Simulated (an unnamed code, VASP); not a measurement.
## One calculation of LaH, two programs

```
La H
1.0
     0.00000    2.63122    2.63122
     2.63122    0.00000    2.63122
     2.63122    2.63122    0.00000
La H
1 1
Direct
  0.00000 0.00000 0.00000
  0.50000 0.50000 0.50000
```

Alike in both runs: functional PBE; k mesh 16 × 16 × 16; occupations gaussian, width 0.1 eV; no spin polarisation.

The unnamed code relaxed the structure, and its values are those at the end. VASP's run is a single point on that final structure, the one shown.

```csv
,VASP,unnamed code
version,VASP 6.6.1,unnamed code
potentials or method,"VASP PAW PBE potentials, release 64 (La, H)","scalar-relativistic, plane waves, PAW"
plane-wave cutoff (eV),520,420
valence electrons in the cell,12,12
```

The unnamed code gave:

- gap on the k mesh at the Fermi level (eV): none
- pressure (GPa): 0.0

Q: Estimate VASP's values.

A: gap on the k mesh at the Fermi level (eV): none; pressure (GPa): -0.1.

A gap of «none» marks a metal or a gap that the smearing closes.

Neither program's run includes spin-orbit coupling.

Cost of the runs:

- unnamed code: 6.3 s of wall time on 3 threads of an Arm Neoverse V1, started by `dft run input.yaml --threads 3 --pin off --max-ram 7680MiB --backend cpu --events-out ev --progress --plain --runs-dir out`.

Each time is that of a single run on a shared host, so it is rough. The unnamed code's time covers its whole relaxation, of 4 steps. The unnamed code was a development build.
